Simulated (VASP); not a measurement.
# GaP (F-43m) in VASP: a series of runs

GaP is run at these levels: PBE; tasks: single point.

Everything below comes from runs of VASP 6.6.1. Logs are shortened: lines on timing, memory, paths and dates and some standing lists are left out, and cuts for length are marked.

**Measured values to compare with.**

From “Stacking defects in GaP nanowires: Electronic structure and optical properties”, 2018, arxiv:1810.01194, for a bulk crystal of GaP at 10 K: band gap 2.34 eV (indirect).

The results are compared with them further down.

**1. The cell of the first run**

Symmetry: F-43m, No. 216, cubic system. Conventional cell: a = 5.451 Å, b = 5.451 Å, c = 5.451 Å, α = 90.00°, β = 90.00°, γ = 90.00°. Ga (site symmetry -43m) has 4 P at 2.36 Å within 3.1 Å. Within 3.1 Å of P (site symmetry -43m) lie 4 Ga at 2.36 Å.

**2. Single point, PBE**

The input, INCAR:

```
PREC = Accurate
ENCUT = 520
EDIFF = 1E-6
ISMEAR = 0
SIGMA = 0.05
LREAL = F
LASPH = T
NELM = 100
ALGO = Normal
ISIF = 2
LWAVE = F
LCHARG = F
GGA = PE
NBANDS = 16
```

The input, KPOINTS:

```
regular mesh
0
Gamma
  8 8 8
```

The input, POSCAR:

```
GaP
1.0
    0.0000000000      2.7252500000      2.7252500000
    2.7252500000      0.0000000000      2.7252500000
    2.7252500000      2.7252500000      0.0000000000
Ga P
1 1
Direct
    0.0000000000      0.0000000000      0.0000000000
    0.7500000000      0.7500000000      0.7500000000
```

Potentials or basis: VASP PAW PBE potentials, release 64 (Ga_d, P).

Command:

```console
$ cat potpaw_PBE.64/Ga_d/POTCAR potpaw_PBE.64/P/POTCAR > POTCAR
$ mpirun -np 1 vasp_std > vasp.out
```

OUTCAR:

```text
PREC = Accurate
   ENCUT = 520
   EDIFF = 1E-6
   ISMEAR = 0
   LREAL = F
   LASPH = T
   NELM = 100
   ISIF = 2
   GGA = PE

 ion  position               nearest neighbor table
   1  0.000  0.000  0.000-   2 2.36   2 2.36   2 2.36   2 2.36
   2  0.750  0.750  0.750-   1 2.36   1 2.36   1 2.36   1 2.36

  LATTYP: Found a face centered cubic cell.
 ALAT       =     5.4505000000

  Lattice vectors:

 A1 = (   0.0000000000,   2.7252500000,   2.7252500000)
 A2 = (   2.7252500000,   0.0000000000,   2.7252500000)
 A3 = (   2.7252500000,   2.7252500000,   0.0000000000)

Analysis of symmetry for initial positions (statically):
=====================================================================
 Subroutine PRICEL returns:
 Original cell was already a primitive cell.

 Routine SETGRP: Setting up the symmetry group for a
 face centered cubic supercell.

 Subroutine GETGRP returns: Found 24 space group operations
 (whereof 24 operations were pure point group operations)
 out of a pool of 48 trial point group operations.

The static configuration has the point symmetry T_d .

Analysis of symmetry for dynamics (positions and initial velocities):
=====================================================================
 Subroutine PRICEL returns:
 Original cell was already a primitive cell.

 Routine SETGRP: Setting up the symmetry group for a
 face centered cubic supercell.

 Subroutine GETGRP returns: Found 24 space group operations
 (whereof 24 operations were pure point group operations)
 out of a pool of 48 trial point group operations.

The dynamic configuration has the point symmetry T_d .

 Subroutine INISYM returns: Found 24 space group operations
 (whereof 24 operations are pure point group operations),
 and found     1 'primitive' translations

----------------------------------------------------------------------------------------

                                     Primitive cell

  volume of cell :      40.4808

  direct lattice vectors                    reciprocal lattice vectors
     0.000000000  2.725250000  2.725250000    -0.183469406  0.183469406  0.183469406
     2.725250000  0.000000000  2.725250000     0.183469406 -0.183469406  0.183469406
     2.725250000  2.725250000  0.000000000     0.183469406  0.183469406 -0.183469406

  length of vectors
     3.854085511  3.854085511  3.854085511     0.317778334  0.317778334  0.317778334

  position of ions in fractional coordinates (direct lattice)
     0.000000000  0.000000000  0.000000000
     0.750000000  0.750000000  0.750000000

  ion indices of the primitive-cell ions
   primitive index   ion index
                 1           1
                 2           2

----------------------------------------------------------------------------------------

 KPOINTS: regular mesh

Automatic generation of k-mesh.
 Grid dimensions read from file:
 generate k-points for:    8    8    8

 Generating k-lattice:

  Cartesian coordinates                     Fractional coordinates (reciprocal lattice)
    -0.022933676  0.022933676  0.022933676     0.125000000  0.000000000  0.000000000
     0.022933676 -0.022933676  0.022933676     0.000000000  0.125000000  0.000000000
     0.022933676  0.022933676 -0.022933676     0.000000000  0.000000000  0.125000000

  Length of vectors
     0.039722292  0.039722292  0.039722292

  Shift w.r.t. Gamma in fractional coordinates (k-lattice)
     0.000000000  0.000000000  0.000000000

 Subroutine IBZKPT returns following result:
 ===========================================

 Found     29 irreducible k-points:

 Following reciprocal coordinates:
            Coordinates               Weight
  0.000000  0.000000  0.000000      1.000000
  0.125000  0.000000  0.000000      8.000000
  0.250000  0.000000  0.000000      8.000000
  0.375000  0.000000  0.000000      8.000000
  0.500000  0.000000  0.000000      4.000000
  0.125000  0.125000  0.000000      6.000000
[... 16 lines left out ...]
  0.500000  0.250000  0.125000     48.000000
 -0.375000  0.250000  0.125000     24.000000
 [... further k-points ...]
   k-points           NKPTS =     29   k-points in BZ     NKDIM =     29   number of bands    NBANDS=     16
   number of dos      NEDOS =    301   number of ions     NIONS =      2
   total plane-waves  NPLWV =  27000
   dimension x,y,z NGX =    30 NGY =   30 NGZ =   30
   dimension x,y,z NGXF=    60 NGYF=   60 NGZF=   60
   ions per type =               1   1
   NGX,Y,Z   is equivalent  to a cutoff of  12.94, 12.94, 12.94 a.u.
   NGXF,Y,Z  is equivalent  to a cutoff of  25.88, 25.88, 25.88 a.u.
 SYSTEM =  unknown system
   PREC   = accura    normal or accurate (medium, high low for compatibility)
   ISTART =      0    job   : 0-new  1-cont  2-samecut
   ICHARG =      2    charge: 1-file 2-atom 10-const
   ISPIN  =      1    spin polarized calculation?
   LNONCOLLINEAR =      F non collinear calculations
   LSORBIT =      F    spin-orbit coupling
   LASPH  =      T    aspherical Exc in radial PAW
   ENCUT  =  520.0 eV  38.22 Ry    6.18 a.u.   7.17  7.17  7.17*2*pi/ulx,y,z
   NELM   =    100;   NELMIN=  2; NELMDL= -5     # of ELM steps
   EDIFF  = 0.1E-05   stopping-criterion for ELM
   LREAL  =      F    real-space projection
   EDIFFG = 0.1E-04   stopping-criterion for IOM
   NSW    =      0    number of steps for IOM
   IBRION =     -1    ionic relax: 0-MD 1-quasi-New 2-CG
   NFREE  =      0    steps in history (QN), initial steepest desc. (CG)
   ISIF   =      2    stress and relaxation
   ISYM   =      2    0-nonsym 1-usesym 2-fastsym
   POTIM  = 0.5000    time-step for ionic-motion
   TEBEG  =    0.0;   TEEND  =   0.0 temperature during run
   PSTRESS=    0.0 pullay stress
   NELECT =      18.0000    total number of electrons
   NUPDOWN=      -1.0000    fix difference up-down
   EMIN   =  10.00;   EMAX   =-10.00  energy-range for DOS
   EFERMI =   0.00;   METHOD = LEGACY
   ISMEAR =     0;   SIGMA  =   0.05  broadening in eV -4-tet -1-fermi 0-gaus
   EFERMI_NEDOS =   21; number of points for ismear=-14 and -15
   IALGO  =     38    algorithm
   IMIX   =      4    mixing-type and parameters
     AMIX     =   0.40;   BMIX     =  1.00
     AMIX_MAG =   1.60;   BMIX_MAG =  1.00
  volume/ion in A,a.u.               =      20.24       136.59
  Fermi-wavevector in a.u.,A,eV,Ry     =   1.249538  2.361284 21.243377  1.561344
  Thomas-Fermi vector in A             =   2.383574
   LORBIT       =      0    0 simple, 1 ext, 2 COOP (PROOUT), +10 PAW based schemes
   GGA     = PE    functional components
   LHFCALC =     F    Hartree Fock is set to
   AEXX    =    0.0000 exact exchange contribution
   IVDW    =     0    specifies the selected vdW correction
   LEPSILON=     F    determine dielectric tensor
   LRPA    =     F    only Hartree local field effects (RPA)
 non-spin polarized calculation
 Gauss-broadening in eV      SIGMA  =   0.05
  energy-cutoff  :      520.00
  volume of cell :       40.48
 maximum number of plane-waves:      1106
 NGX is ok and might be reduce to    30
   NGX = 15   NGY = 15   NGZ = 15

 number of electron      17.9999989 magnetization

 Free energy of the ion-electron system (eV)
  ---------------------------------------------------
  ext. energy  EPLUGINS =         0.00000000
  ---------------------------------------------------
  free energy    TOTEN  =        -9.11612110 eV

  energy without entropy =       -9.11612110  energy(sigma->0) =       -9.11612110

 E-fermi :   4.8768     XC(G=0):  -9.8330

 val. band max:        4.6522415779   @ k =   0.0000   0.0000   0.0000
 cond. band min:       6.2940603726   @ k =   0.3750   0.3750   0.0000
 fundamental gap:      1.6418187947
 Fermi energy:         4.8767652503

 k-point     1 :       0.0000    0.0000    0.0000
  band No.  band energies     occupation
      1      -9.8985      2.00000
      2      -9.8985      2.00000
      3      -9.8985      2.00000
      4      -9.7988      2.00000
      5      -9.7988      2.00000
      6      -7.8395      2.00000
[... 8 lines left out ...]
     15      14.4398      0.00000
     16      14.4398      0.00000

 k-point     2 :       0.1250    0.0000    0.0000
  band No.  band energies     occupation
      1      -9.9123      2.00000
      2      -9.8938      2.00000
      3      -9.8938      2.00000
      4      -9.7989      2.00000
      5      -9.7989      2.00000
      6      -7.6370      2.00000
[... 8 lines left out ...]
     15      13.8172      0.00000
     16      14.3545      0.00000

 k-point     3 :       0.2500    0.0000    0.0000
  band No.  band energies     occupation
      1      -9.9424      2.00000
      2      -9.8838      2.00000
      3      -9.8838      2.00000
      4      -9.7976      2.00000
      5      -9.7976      2.00000
      6      -7.0635      2.00000
[... 8 lines left out ...]
     15      13.6346      0.00000
     16      14.5812      0.00000

 k-point     4 :       0.3750    0.0000    0.0000
  band No.  band energies     occupation
      1      -9.9696      2.00000
      2      -9.8762      2.00000
      3      -9.8762      2.00000
      4      -9.7938      2.00000
      5      -9.7938      2.00000
      6      -6.2637      2.00000
[... 8 lines left out ...]
     15      14.8317      0.00000
     16      14.8317      0.00000

 k-point     5 :       0.5000    0.0000    0.0000
  band No.  band energies     occupation
      1      -9.9801      2.00000
      2      -9.8738      2.00000
      3      -9.8738      2.00000
      4      -9.7915      2.00000
      5      -9.7915      2.00000
      6      -5.7735      2.00000
[... 8 lines left out ...]
     15      16.3396      0.00000
     16      16.3396      0.00000

 k-point     6 :       0.1250    0.1250    0.0000
  band No.  band energies     occupation
      1      -9.9210      2.00000
      2      -9.8894      2.00000
      3      -9.8894      2.00000
      4      -9.8029      2.00000
      5      -9.7957      2.00000
      6      -7.5699      2.00000
[... 8 lines left out ...]
     15      14.6842      0.00000
     16      14.7214      0.00000

 k-point     7 :       0.2500    0.1250    0.0000
  band No.  band energies     occupation
      1      -9.9448      2.00000
      2      -9.8809      2.00000
      3      -9.8789      2.00000
      4      -9.8060      2.00000
      5      -9.7927      2.00000
      6      -7.1189      2.00000
[... 8 lines left out ...]
     15      14.6800      0.00000
     16      15.7910      0.00000

 k-point     8 :       0.3750    0.1250    0.0000
  band No.  band energies     occupation
      1      -9.9685      2.00000
      2      -9.8743      2.00000
      3      -9.8701      2.00000
      4      -9.8042      2.00000
      5      -9.7899      2.00000
      6      -6.3764      2.00000
[... 8 lines left out ...]
     15      15.5008      0.00000
     16      15.5401      0.00000

 k-point     9 :       0.5000    0.1250    0.0000
  band No.  band energies     occupation
      1      -9.9814      2.00000
      2      -9.8714      2.00000
      3      -9.8672      2.00000
      4      -9.7983      2.00000
      5      -9.7902      2.00000
      6      -5.6946      2.00000
[... 8 lines left out ...]
     15      16.3422      0.00000
     16      16.6103      0.00000
[... 172 lines left out ...]
 k-point    19 :       0.5000    0.3750    0.0000
  band No.  band energies     occupation
      1     -10.0082      2.00000
      2      -9.8428      2.00000
      3      -9.8383      2.00000
      4      -9.8274      2.00000
      5      -9.7803      2.00000
      6      -5.0904      2.00000
[... 8 lines left out ...]
     15      16.6699      0.00000
     16      17.8809      0.00000

 k-point    20 :      -0.3750    0.3750    0.0000
  band No.  band energies     occupation
      1     -10.0003      2.00000
      2      -9.8527      2.00000
      3      -9.8423      2.00000
      4      -9.8180      2.00000
      5      -9.7866      2.00000
      6      -4.9098      2.00000
[... 8 lines left out ...]
     15      15.0646      0.00000
     16      19.3526      0.00000

 k-point    21 :       0.5000    0.5000    0.0000
  band No.  band energies     occupation
      1     -10.0162      2.00000
      2      -9.8346      2.00000
      3      -9.8333      2.00000
      4      -9.8333      2.00000
      5      -9.7771      2.00000
      6      -4.8742      2.00000
[... 8 lines left out ...]
     15      17.0506      0.00000
     16      17.6510      0.00000

 k-point    22 :       0.3750    0.2500    0.1250
  band No.  band energies     occupation
      1      -9.9656      2.00000
      2      -9.8719      2.00000
      3      -9.8679      2.00000
      4      -9.8096      2.00000
      5      -9.7898      2.00000
      6      -6.5757      2.00000
[... 8 lines left out ...]
     15      15.7740      0.00000
     16      17.0757      0.00000

 k-point    23 :       0.5000    0.2500    0.1250
  band No.  band energies     occupation
      1      -9.9810      2.00000
      2      -9.8682      2.00000
      3      -9.8588      2.00000
      4      -9.8075      2.00000
      5      -9.7899      2.00000
      6      -5.8223      2.00000
[... 8 lines left out ...]
     15      16.1966      0.00000
     16      17.4870      0.00000

 k-point    24 :      -0.3750    0.2500    0.1250
  band No.  band energies     occupation
      1      -9.9867      2.00000
      2      -9.8676      2.00000
      3      -9.8556      2.00000
      4      -9.8039      2.00000
      5      -9.7915      2.00000
      6      -5.3676      2.00000
[... 8 lines left out ...]
     15      16.6573      0.00000
     16      17.1621      0.00000

 [... further k-points ...]

------------------------ aborting loop because EDIFF is reached ----------------------------------------

  FORCE on cell =-STRESS in cart. coord.  units (eV):
  Direction    XX          YY          ZZ          XY          YZ          ZX
  --------------------------------------------------------------------------------------
  -------------------------------------------------------------------------------------
  Total        0.6120444      0.6120444      0.6120444      0.0000000      0.0000000      0.0000000
  in kB       24.2239240     24.2239240     24.2239240      0.0000000      0.0000000      0.0000000
  external PRESSURE =      24.2239240 kB  Pullay stress =       0.0000000 kB

 VOLUME and BASIS-vectors are now :
 -----------------------------------------------------------------------------
  energy-cutoff  :      520.00
  volume of cell :       40.48
      direct lattice vectors                 reciprocal lattice vectors
     0.000000000  2.725250000  2.725250000    -0.183469406  0.183469406  0.183469406
     2.725250000  0.000000000  2.725250000     0.183469406 -0.183469406  0.183469406
     2.725250000  2.725250000  0.000000000     0.183469406  0.183469406 -0.183469406

 POSITION                                       TOTAL-FORCE (eV/Angst)
 -----------------------------------------------------------------------------------
      0.00000      0.00000      0.00000         0.000000      0.000000      0.000000
      4.08788      4.08788      4.08788        -0.000000     -0.000000     -0.000000
 -----------------------------------------------------------------------------------
    total drift:                               -0.000002     -0.000002     -0.000002

  FREE ENERGIE OF THE ION-ELECTRON SYSTEM (eV)
  ---------------------------------------------------
  free  energy   TOTEN  =        -9.1161211020 eV

  energy  without entropy=       -9.1161211020  energy(sigma->0) =       -9.11612110
```

Run time: 11 s. Hardware: 1 thread of Intel Xeon 6975P-C (Granite Rapids), shared host; peak memory 0.16 GiB.

What came out:

- Free energy: -9.1161 eV
- Pressure: 2.4 GPa
- Band gap on the k mesh: 1.64 eV, indirect (least direct gap 1.83 eV)

Levels at points of the mesh, in eV from the valence-band top:
```
           k point  band 7  band 8  band 9  band 10  band 11  band 12
(0.00, 0.00, 0.00)    0.00    0.00    0.00     1.83     3.89     3.89
(0.50, 0.00, 0.00)   -6.63   -1.12   -1.12     1.67     4.72     4.72
(0.50, 0.50, 0.00)   -6.75   -2.68   -2.68     1.65     1.82    10.60
```

**3. Single point, PBE**

The input, INCAR:

```
ALGO = Normal
EDIFF = 1E-6
ENCUT = 520
GGA = PE
ISIF = 2
ISMEAR = 0
LASPH = T
LCHARG = F
LREAL = F
LWAVE = F
NBANDS = 16
NELM = 80
PREC = Accurate
SIGMA = 0.05
```

The input, KPOINTS:

```
k-points
0
Gamma
  10 10 10
```

POSCAR is that of step 2.

Potentials or basis: VASP PAW PBE potentials, release 64 (Ga_d, P).

Command:

```console
$ cat potpaw_PBE.64/Ga_d/POTCAR potpaw_PBE.64/P/POTCAR > POTCAR
$ mpirun -np 1 vasp_std > vasp.out
```

Wall time 16 s (1 thread of Intel Xeon 6975P-C (Granite Rapids), shared host); peak memory 0.17 GiB.

It converged, with:

* Free energy: -9.1181 eV
* Pressure: 2.4 GPa
* Band gap on the k mesh: 1.60 eV, indirect (least direct gap 1.83 eV)

Levels at points of the mesh, in eV from the valence-band top:
```tsv
k point	band 7	band 8	band 9	band 10	band 11	band 12
(0.00, 0.00, 0.00)	0.00	0.00	0.00	1.83	3.89	3.89
(0.50, 0.00, 0.00)	-6.63	-1.12	-1.12	1.67	4.72	4.72
(0.50, 0.50, 0.00)	-6.75	-2.68	-2.68	1.66	1.82	10.60
```

**4. Single point, PBE**

The input, INCAR:

```
SYSTEM = GaP
PREC = Accurate
ENCUT = 520
EDIFF = 1E-6
ISMEAR = 0
SIGMA = 0.05
LREAL = .False.
LASPH = .True.
NELM = 60
ALGO = Normal
ISIF = 2
LWAVE = .False.
LCHARG = .False.
GGA = PE
NBANDS = 36
```

The input, KPOINTS:

```
regular mesh
0
Gamma
  8 8 3
  0 0 0
```

The input, POSCAR:

```
GaP
1.0
    2.7252500000     -2.7252500000      0.0000000000
    2.7252500000      0.0000000000     -2.7252500000
    5.4505000000      5.4505000000      5.4505000000
Ga P
3 3
Direct
    0.6666666667      0.6666666667      0.3333333333
    0.0000000000      0.0000000000      0.0000000000
    0.3333333333      0.3333333333      0.6666666667
    0.6666666667      0.6666666667      0.0833333333
    1.0000000000      1.0000000000      0.7500000000
    0.3333333333      0.3333333333      0.4166666667
```

Command:

```console
$ cat potpaw_PBE.64/Ga_d/POTCAR potpaw_PBE.64/P/POTCAR > POTCAR
$ mpirun -np 1 vasp_std > vasp.out
```

Run time: 3.6 min. Hardware: 1 thread of Intel Xeon 8259CL, shared host; peak memory 0.27 GiB.

The run converged. Its results:

| Property | Result |
| --- | --- |
| Free energy | -27.3519 eV |
| Pressure | 2.5 GPa |
| Band gap on the k mesh | 1.66 eV |

Levels at points of the mesh, in eV from the valence-band top:
```csv
k point,band 25,band 26,band 27,band 28,band 29,band 30
"(0.00, 0.00, 0.00)",0.00,0.00,0.00,1.83,1.90,1.90
"(0.50, 0.00, 0.00)",-2.56,-1.62,-1.62,1.66,1.82,2.74
```

A k mesh can miss the band edges. Expect the measured gap to be larger: semilocal functionals such as PBE lack the derivative discontinuity.

**5. Summary**

```csv
cell,k mesh,gap on the mesh (eV),pressure (GPa)
"a = 3.854 Å, angles 60.0°, 2 atoms",8 × 8 × 8,1.64,2.4
"a = 3.854 Å, angles 60.0°, 2 atoms",10 × 10 × 10,1.60,2.4
"a = 3.854, b = 3.854, c = 9.441 Å, angles 90.0, 90.0, 60.0°, 6 atoms",8 × 8 × 3,1.66,2.5
```

Alike in all rows: task single point; level PBE; potentials or basis VASP PAW PBE potentials, release 64 (Ga_d, P); no spin polarisation; cutoff (eV) 520; smearing gaussian 0.05 eV.

Total energies depend on the potentials used, so only differences within one code and one set of settings carry meaning.

**6. How close it comes**

Step 2. Measured gap of GaP: 2.34 eV (indirect; 10 K; quoted in “Stacking defects in GaP nanowires: Electronic structure and optical properties”, 2018, arxiv:1810.01194). This calculation gives 1.64 eV (-0.70 eV). Spin-orbit coupling on Ga is left out. The value is that of PBE on a finite k mesh, which can miss the band edges, without temperature or zero-point motion. Semilocal functionals fall short of measured gaps as a rule.

Step 3. Measured gap of GaP: 2.34 eV (indirect; 10 K; quoted in “Stacking defects in GaP nanowires: Electronic structure and optical properties”, 2018, arxiv:1810.01194). This calculation gives 1.60 eV (-0.74 eV). Spin-orbit coupling on Ga is left out. The value is that of PBE on a finite k mesh, which can miss the band edges, without temperature or zero-point motion. Semilocal functionals fall short of measured gaps as a rule.
